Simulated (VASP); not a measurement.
Input of a VASP 6.6.1 run:

Contents of INCAR:

```
SYSTEM = MoS2
  ALGO = Normal
  EDIFF = 1E-6
  ENCUT = 500
  GGA = PS
  GGA_COMPAT = .False.
  ISIF = 2
  ISMEAR = -1
  LASPH = .True.
  LCHARG = .True.
  LELF = .True.
  LREAL = .False.
  LVHAR = .True.
  LWAVE = .False.
  NBANDS = 20
  NELM = 120
  PREC = Accurate
  SIGMA = 0.05
```

Contents of KPOINTS:

```
k-points
0
Gamma
  10 10 2
  0 0 0
```

POSCAR

```
MoS2
1.0
    3.0968453689      0.0000000000      0.0000000000
   -1.5484226844      2.6819467563      0.0000000000
    0.0000000000      0.0000000000     16.8594382670
Mo S
1 2
Direct
    0.0000000000      0.0000000000      0.0000000000
    0.3333333333      0.6666666667      0.0894930000
    0.3333333333      0.6666666667      0.9105070000
```

Potentials or basis: VASP PAW PBE potentials, release 64 (Mo_sv, S).

Command:

```bash
$ cat potpaw_PBE.64/Mo_sv/POTCAR potpaw_PBE.64/S/POTCAR > POTCAR
$ mpirun -np 1 vasp_std > vasp.out
```

Task: Predict the largest force.

Result: 1.394 eV/Å.

Task: What does it give for the band gap on the k mesh?

Result: 1.98 eV (least direct gap 2.17 eV).

Forces on the atoms (eV/Å):
```
Mo   0.000  0.000  0.000
S    0.000  0.000  1.394
S    0.000  0.000 -1.394
```

Caveat: there is no dipole correction, which matters where the two faces differ; the PAW data sets were made with another functional, which shifts forces and pressure a little.

The PBEsol single point behind this (3 atoms in its input) took 2.1 min on one MPI rank of Intel Xeon 8481C. The host was shared, so the time is rough.
